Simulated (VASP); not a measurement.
The system is ZnO.

```
Zn O
1.0
     3.24931    0.00000    0.00000
    -1.62465    2.81398    0.00000
     0.00000    0.00000    5.20571
Zn O
2 2
Direct
  0.33333 0.66667 0.50000
  0.66667 0.33333 0.00000
  0.66667 0.33333 0.37901
  0.33333 0.66667 0.87901
```

```yaml
Program: VASP 6.6.1
Task: relaxation of cell and atoms
Functional: RPBE
Potentials_or_basis: VASP PAW PBE potentials, release 64 (Zn, O)
Cutoff: 600 eV
k_mesh: 6 × 6 × 3
Occupations: gaussian, width 0.01 eV
Spin: no spin polarisation
```

At the start: pressure 10.5 GPa; volume 11.90 Å³/atom.

Q: Where does the relaxation end?

A: Over 5 steps the energy falls by 28.8 meV/atom and the volume is 12.84 Å³/atom (+7.9 %); space group P6_3mc (No. 186, to 0.1 Å) before and after.

Step by step:
| step | energy change (eV) | largest force (eV/Å) | pressure (GPa) | volume (Å³) |
| --- | --- | --- | --- | --- |
| 1 | 0.0000 | 0.0814 | 10.47 | 47.60 |
| 2 | -0.0939 | 0.0218 | -3.70 | 53.16 |
| 3 | -0.1151 | 0.0015 | 0.04 | 51.35 |
| 4 | -0.1150 | 0.0026 | -0.14 | 51.43 |
| 5 | -0.1151 | 0.0066 | 0.03 | 51.35 |

Final structure:
```
Zn O
1.0
     3.32701    0.00000    0.00000
    -1.66351    2.88128    0.00000
     0.00000    0.00000    5.35662
Zn O
2 2
Cartesian
  0.0000 1.9209 2.6756
  1.6635 0.9604 5.3539
  1.6635 0.9604 2.0330
  0.0000 1.9209 4.7113
```

Caveat: the PAW data sets were made with another functional, which shifts forces and pressure a little.

Cost: the RPBE cell relaxation behind this (4 atoms in its input) needed 38 s of wall time on one MPI rank of Intel Xeon 8481C. Command: `mpirun -np 1 vasp_std > vasp.out`. The host was shared with other jobs, which can slow a run.
